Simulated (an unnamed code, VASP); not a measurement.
# One calculation of Ti8PN6, two programs

```
Ti P N
1.0
     0.00000    4.24659    4.24659
     4.24659    0.00000    4.24659
     4.24659    4.24659    0.00000
Ti P N
8 1 6
Direct
  0.00061 0.00314 0.98525
  0.00062 0.00314 0.51352
  0.99355 0.50527 0.00185
  0.92776 0.58464 0.49506
  0.50271 0.99609 0.00186
  0.58205 0.93028 0.49510
  0.49694 0.49943 0.01336
  0.49694 0.49943 0.49280
  0.24265 0.24510 0.50738
  0.24196 0.77729 0.24164
  0.25738 0.72375 0.76070
  0.77475 0.24446 0.24166
  0.72121 0.25987 0.76072
  0.74789 0.75043 0.21972
  0.74789 0.75043 0.78449
```

Alike in both runs: task single point; functional LDA; k mesh 4 × 4 × 4; occupations methfessel-paxton of order 1, width 0.1 eV; no spin polarisation.

|  | VASP | unnamed code |
| --- | --- | --- |
| version | VASP 6.6.1 | unnamed code |
| potentials or method | VASP PAW LDA potentials, release 64 (Ti_sv, P, N) | plane-wave PAW DFT |
| plane-wave cutoff (eV) | 520 | 420 |
| valence electrons in the cell | 131 | 131 |

```csv
,VASP,unnamed code,unnamed code less VASP
rms of the force components (eV/Å),0.124,0.151,+0.0269
```

The unnamed code warns that its potentials were made for another functional, while VASP's fit it. LDA's correlation is that of Perdew and Zunger in VASP and of Perdew and Wang (1992) in the unnamed code. The unnamed code's warnings: structure snapped to symmetry.

Cost of the runs:

|  | VASP | unnamed code |
| --- | --- | --- |
| wall time | not given | 12 s |
| run on | 1 core | 4 threads |
| processor | virtual AMD Turin | Intel Xeon Platinum 8259CL (Skylake/Cascade Lake) |
| launch command | `mpirun -np 1 vasp_std > vasp.out` | `dft run input.yaml --threads 4 --pin off --max-ram 9420MiB --backend cpu --events-out ev --progress --plain --runs-dir out` |

Each time is that of a single run on a shared host, so it is rough. A run may also have computed things that aren't shown. The unnamed code was a development build. These times show the scale of the cost.
